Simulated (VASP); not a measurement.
Write the native input for VASP 6.6.1 that does the following.

```
Task                               : single point
Functional                         : HSE06
Potentials or basis                : VASP PAW PBE potentials, release 64 (Zr_sv, B)
Cutoff                             : 520 eV
k mesh                             : 6 × 6 × 6
Occupations                        : fermi-dirac, width 0.05 eV
Spin                               : no spin polarisation
Dipole correction                  : no
Grid for exact exchange (PRECFOCK) : Normal
Second try                         : timeout
Further INCAR settings             : ALGO = Normal; EDIFF = 1e-06; NBANDS = 16
Share of exact exchange            : 0.25
Screening parameter                : 0.2079 1/Å
```

The system is ZrB2.

```
Zr B
1.0
     3.17000    0.00000    0.00000
    -1.58500    2.74530    0.00000
     0.00000    0.00000    3.53300
Zr B
1 2
Direct
  0.00000 0.00000 0.00000
  0.66667 0.33333 0.50000
  0.33333 0.66667 0.50000
```

One way to write it, as run:

POSCAR

```
ZrB2
1.0
    3.1700000000      0.0000000000      0.0000000000
   -1.5850000000      2.7453005300      0.0000000000
    0.0000000000      0.0000000000      3.5330000000
Zr B
1 2
Direct
    0.0000000000      0.0000000000      0.0000000000
    0.6666666667      0.3333333333      0.5000000000
    0.3333333333      0.6666666667      0.5000000000
```

INCAR.step1

```
SYSTEM = ZrB2
PREC = Accurate
ENCUT = 520
EDIFF = 1E-5
ISMEAR = -1
SIGMA = 0.05
LREAL = .FALSE.
LASPH = .TRUE.
NELM = 120
ALGO = Normal
ISIF = 2
LWAVE = .TRUE.
NBANDS = 16
GGA = PE
GGA_COMPAT = .FALSE.
KPAR = 8
```

INCAR.step2

```
SYSTEM = ZrB2
PREC = Accurate
ENCUT = 520
EDIFF = 1E-6
ISMEAR = -1
SIGMA = 0.05
LREAL = .FALSE.
LASPH = .TRUE.
NELM = 120
ALGO = Normal
ISIF = 2
LWAVE = .FALSE.
LCHARG = .TRUE.
GGA = PE
LHFCALC = .TRUE.
HFSCREEN = 0.2079
PRECFOCK = Normal
LVHAR = .TRUE.
NBANDS = 16
ISTART = 1
GGA_COMPAT = .FALSE.
KPAR = 8
```

KPOINTS

```
regular mesh
0
G
  6 6 6
  0 0 0
```

Potentials or basis: VASP PAW PBE potentials, release 64 (Zr_sv, B).

Run with:

```bash
$ cat potpaw_PBE.64/Zr_sv/POTCAR potpaw_PBE.64/B/POTCAR > POTCAR
$ cp INCAR.step1 INCAR
$ mpirun -np 8 vasp_std > vasp.out
$ cp INCAR.step2 INCAR
$ mpirun -np 8 vasp_std > vasp.out
```

It gave:

```yaml
Pressure: -2.0 GPa
Band_gap_on_the_k_mesh: zero (bands 9 and 10 overlap by 1.37 eV)
```

Caveat: the k points lie up to 0.38 Å⁻¹ apart, too coarse for converged energies and pressures of a metal; the PAW data sets were made with another functional, which shifts forces and pressure a little.

It took 7 min on 8 MPI ranks on AMD EPYC 7R43 64-Core Processor (Zen 3), on a shared host, peak memory 0.22 GiB a rank.
